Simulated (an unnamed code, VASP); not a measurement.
One calculation of NaW16, two programs

```
CELL_PARAMETERS angstrom
6.32000 0.00000 0.00000
0.00000 6.32000 0.00000
0.00000 0.00000 6.32000
ATOMIC_POSITIONS crystal
W 0.00478 0.98824 0.99996
W 0.50013 0.98834 0.99997
W 0.00459 0.49278 0.99992
W 0.99761 0.99536 0.49992
W 0.25949 0.24184 0.25066
W 0.50239 0.49046 0.99993
W 0.50195 0.98247 0.49990
W 0.77566 0.21732 0.21366
W 0.01036 0.49099 0.49990
W 0.23424 0.75862 0.22847
W 0.25951 0.24184 0.74917
W 0.41649 0.57661 0.49996
W 0.75112 0.73342 0.25062
W 0.77563 0.21729 0.78618
W 0.23416 0.75868 0.77138
W 0.75110 0.73342 0.74918
Na 0.64197 0.35075 0.49993
```

Alike in both runs: functional PBEsol; k mesh 3 × 3 × 3; occupations gaussian, width 0.15 eV; no spin polarisation.

The unnamed code relaxed the structure, and its values are those at the end. VASP's run is a single point on that final structure, the one shown.

```csv
,VASP,unnamed code
version,VASP 6.6.1,unnamed code
potentials or method,"VASP PAW PBE potentials, release 64 (W_sv, Na_pv)","scalar-relativistic, plane waves, PAW"
plane-wave cutoff (eV),520,420
valence electrons in the cell,231,233
```

```csv
,VASP,unnamed code,unnamed code less VASP
rms of the force components (eV/Å),0.041,0.006,-0.0357
```

VASP's potentials were made for PBE, not for PBEsol. VASP's potentials hold 231 valence electrons a cell and the unnamed code's 233, so a difference there can come from the potentials and not from the codes.

Neither program's run includes spin-orbit coupling.

Run times:

- unnamed code: 154 s of wall time on 4 threads of an AMD EPYC 7B13 (Zen 3), started by `dft run input.yaml --threads 4 --pin off --max-ram 10240MiB --backend cpu --events-out ev --progress --plain --runs-dir out`.

Each time is that of a single run on a shared host, so it is rough. The unnamed code's time covers its whole relaxation, of 18 steps. The unnamed code was a development build. These times show the scale of the cost.
